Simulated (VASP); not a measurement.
The system is Ba.

```xyz
1
Lattice="0.0000 3.2327 3.2327 3.2327 0.0000 3.2327 3.2327 3.2327 0.0000" Properties=species:S:1:pos:R:3 pbc="T T T"
Ba    0.0000    0.0000    0.0000
```

This isn't the form of Ba at room conditions, which is bcc.

| Quantity | Value |
| --- | --- |
| Program | VASP 6.6.1 |
| Task | relaxation of cell and atoms |
| Functional | PBEsol |
| Potentials or basis | VASP PAW PBE potentials, release 64 (Ba_sv) |
| Cutoff | 500 eV |
| k mesh | 12 × 12 × 12 |
| Occupations | gaussian, width 0.1 eV |
| Spin | no spin polarisation |

At the start: pressure -1.0 GPa; volume 67.56 Å³/atom.

Task: Where does the relaxation end?

Result: Over 4 steps the energy falls by 28.5 meV/atom and the volume is 59.03 Å³/atom (-12.6 %); space group Fm-3m (No. 225, to 0.1 Å) before and after.

Step by step:
```tsv
step	energy change (eV)	largest force (eV/Å)	pressure (GPa)	volume (Å³)
1	0.0000	0.0000	-0.99	67.56
2	-0.0200	0.0000	-0.59	63.55
3	-0.0282	0.0000	-0.11	59.82
4	-0.0285	0.0000	0.00	59.03
```

Final structure:
```yaml
crystal:
  lattice:
    - [0.00000, 3.09045, 3.09045]
    - [3.09045, 0.00000, 3.09045]
    - [3.09045, 3.09045, 0.00000]
  atoms:
    - { symbol: Ba, position: [0.00000, 0.00000, 0.00000] }
```

Caveat: the PAW data sets were made with another functional, which shifts forces and pressure a little.

The PBEsol cell relaxation behind this took 2.1 min of wall time on one MPI rank of Intel Xeon 8481C. Launch command: `mpirun -np 1 vasp_std > vasp.out`. The host was shared with other jobs, which can slow a run.
